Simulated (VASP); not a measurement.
A run of VASP 6.6.1 is set up as follows.

INCAR

```
SYSTEM = CdI2
  PREC = Accurate
  ENCUT = 500
  EDIFF = 1E-6
  ISMEAR = -1
  SIGMA = 0.02
  LREAL = .False.
  LASPH = .True.
  NELM = 120
  ALGO = Normal
  ISIF = 2
  LWAVE = .False.
  LCHARG = .False.
  GGA = PE
  NBANDS = 20
  GGA_COMPAT = .False.
```

KPOINTS

```
Automatic mesh
0
Gamma
  6 6 4
  0 0 0
```

Contents of POSCAR:

```
CdI2
1.0
    4.2440000000      0.0000000000      0.0000000000
   -2.1220000000      3.6754118100      0.0000000000
    0.0000000000      0.0000000000      6.8590000000
Cd I
1 2
Direct
    0.0000000000      0.0000000000      0.0000000000
    0.3333333333      0.6666666667      0.2564896924
    0.6666666667      0.3333333333      0.7508000000
```

Potentials or basis: VASP PAW PBE potentials, release 64 (Cd, I).

Launch:

```console
$ cat potpaw_PBE.64/Cd/POTCAR potpaw_PBE.64/I/POTCAR > POTCAR
$ mpirun -np 1 vasp_std > vasp.out
```

Problem. What does it give for the band gap on the k mesh?

Solution. 2.32 eV (least direct gap 2.56 eV).

Problem. What does it give for the largest force?

Solution. 0.126 eV/Å.

Problem. Estimate the pressure.

Solution. 1.6 GPa.

Forces in eV/Å, atoms in the order of the input:
```
Cd   0.000  0.000  0.126
I    0.000  0.000 -0.058
I    0.000  0.000 -0.068
```

Caveat: spin-orbit coupling is left out, which moves the levels of the heavy elements; this functional lacks dispersion, which binds layers or chains, so the pressure and a relaxed spacing across them are unreliable. A k mesh can miss the band edges.

Run time: the PBE single point behind this (3 atoms in its input) took 29 s of wall time on one MPI rank of Intel Xeon 8259CL. The host was shared, so the time is rough.
